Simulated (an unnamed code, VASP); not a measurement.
# Two plane-wave programs on Ir

The input INCAR:

```
PREC     = Accurate       # precision mode
ENCUT    = 560            # plane-wave cutoff, eV
EDIFF    = 1E-6           # SCF threshold, eV
ISMEAR   = -1             # smearing method
SIGMA    = 0.05           # smearing width, eV
LREAL    = F              # projectors in reciprocal space
LASPH    = T              # aspherical terms in the spheres
NELM     = 200            # most SCF steps
ALGO     = Normal         # electronic algorithm
ISIF     = 2              # what is computed and relaxed
LWAVE    = F              # write WAVECAR
LCHARG   = F              # write CHGCAR
ISPIN    = 2              # spin polarisation
MAGMOM   = 1              # initial moments
LORBIT   = 11             # projections on sites
LMAXMIX  = 4              # l up to which the mixer works
GGA      = PS             # functional
NBANDS   = 18             # bands
GGA_COMPAT= F
```

KPOINTS

```
Automatic mesh
0
Gamma
  23 23 23
```

The input POSCAR:

```
Ir
1.0
    0.0000000000      1.8896335555      1.8896335555
    1.8896335555      0.0000000000      1.8896335555
    1.8896335555      1.8896335555      0.0000000000
Ir
1
Direct
    0.0000000000      0.0000000000      0.0000000000
```

Input for the unnamed code:

```yaml
crystal:
  lattice:
    - [0.0, 1.8896335555, 1.8896335555]
    - [1.8896335555, 0.0, 1.8896335555]
    - [1.8896335555, 1.8896335555, 0.0]
  atoms:
    - { symbol: Ir, position: [0.0, 0.0, 0.0], spin: 1.0 }
hamiltonian:
  xc: pbesol
  pseudopotentials:
    kind: paw
    paw:
      Ir: "pseudopotentials/Ir.paw"
basis:
  ecutwfc: 420
  fft_grid_basis: typed
kpoints:
  mp_grid: { grid: [23, 23, 23], shift: [0, 0, 0] }
magnetization:
  spin_polarized: true
scf:
  occupations: { method: fermi_dirac, width: 0.05 }
output:
  stress: true
```

Alike in both runs: task single point; functional PBEsol; k mesh 23 × 23 × 23; occupations fermi-dirac, width 0.05 eV; collinear spin.

```csv
,VASP,unnamed code
version,VASP 6.6.1,unnamed code
potentials or method,"VASP PAW PBE potentials, release 64 (Ir_sv_GW)","plane waves (420 eV) with PAW, scalar-relativistic"
plane-wave cutoff (eV),560,420
valence electrons in the cell,17,17
```

|  | VASP | unnamed code | unnamed code less VASP |
| --- | --- | --- | --- |
| pressure (GPa) | 15.2 | 17.2 | +2.02 |
| net moment per atom (μB) | 0.00 | 0.00 | 0.000 |

VASP's potentials were made for PBE, not for PBEsol, and the unnamed code warns of the same on its side. The unnamed code's warnings: seeded moment not kept.

Neither program's run includes spin-orbit coupling.
